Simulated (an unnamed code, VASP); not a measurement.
## Be3GeF2 in VASP and in the unnamed code

The input INCAR:

```
SYSTEM = Be3GeF2
PREC = Accurate
ENCUT = 600
EDIFF = 1E-6
ISMEAR = 0
SIGMA = 0.01
LREAL = .False.
LASPH = .True.
NELM = 60
ALGO = Normal
ISIF = 3
LWAVE = .False.
LCHARG = .False.
GGA = PE
IBRION = 2
NSW = 100
EDIFFG = -0.01
```

KPOINTS

```
Automatic mesh
0
Gamma
  12 12 12
  0 0 0
```

POSCAR

```
Be3GeF2
1.0
    2.2915314912      1.3230163233      3.7777091933
   -2.2915314912      1.3230163233      3.7777091933
    0.0000000000     -2.6460326466      3.7777091933
Be Ge F
3 1 2
Direct
    0.0000000000      0.5000000000      0.0000000000
    0.5000000000      0.0000000000      0.0000000000
    0.0000000000      0.0000000000      0.5000000000
    0.5000000000      0.5000000000      0.5000000000
    0.7103817096      0.7103817096      0.7103817096
    0.2896182904      0.2896182904      0.2896182904
```

Input for the unnamed code:

```yaml
crystal:
  lattice:
    - [2.2915314912, 1.3230163233, 3.7777091933]
    - [-2.2915314912, 1.3230163233, 3.7777091933]
    - [0.0, -2.6460326466, 3.7777091933]
  atoms:
    - { symbol: Be, position: [0.0, 0.5, 0.0] }
    - { symbol: Be, position: [0.5, 0.0, 0.0] }
    - { symbol: Be, position: [0.0, 0.0, 0.5] }
    - { symbol: Ge, position: [0.5, 0.5, 0.5] }
    - { symbol: F, position: [0.7103817096, 0.7103817096, 0.7103817096] }
    - { symbol: F, position: [0.2896182904, 0.2896182904, 0.2896182904] }
basis:
  ecutwfc: 420
kpoints:
  mp_grid: { grid: [12, 12, 12] }
hamiltonian:
  xc: pbe
scf:
  occupations: { method: gaussian, width: 0.01 }
output:
  forces: true
  stress: true
  eigenvalues: true
  write_density: true
  write_potential: true
  elf: true
  volumetric_format: npy
relax:
  adjacent_minimum: "off"
  f_tol: 0.01
  max_steps: 80
  cell: { stress_tol: 0.05 }
```

Alike in both runs: task relaxation of cell and atoms; functional PBE; k mesh 12 × 12 × 12; occupations gaussian, width 0.01 eV; no spin polarisation.

|  | VASP | unnamed code |
| --- | --- | --- |
| version | VASP 6.6.1 | unnamed code |
| potentials or method | VASP PAW PBE potentials, release 64 (Be, Ge_d, F) | scalar-relativistic, plane waves, PAW |
| plane-wave cutoff (eV) | 600 | 420 |
| valence electrons in the cell | 34 | 34 |

```tsv
	VASP	unnamed code	unnamed code less VASP
gap on the k mesh at the Fermi level, each at its own relaxed structure (eV)	none	none	-
relaxed volume (Å³/atom)	11.41	11.46	+0.046
relaxed length of the cell vector where the two differ most in proportion (Å)	4.603	4.612	+0.0087
```

A gap of «none» marks a metal or a gap that the smearing closes.

How long it took:

|  | VASP | unnamed code |
| --- | --- | --- |
| wall time | not given | 93 s |
| run on | 1 core | 1 thread |
| processor | Intel Xeon 8259CL | Arm Neoverse V2 |
| launch command | `mpirun -np 1 vasp_std > vasp.out` | `dft run input.yaml --threads 1 --pin off --max-ram 2560MiB --backend cpu --events-out ev --progress --plain --runs-dir out` |

Each run was timed once on a host shared with other jobs, which can slow it. The unnamed code's time covers its whole relaxation, of 6 steps. The unnamed code was a development build. These times show the scale of the cost.
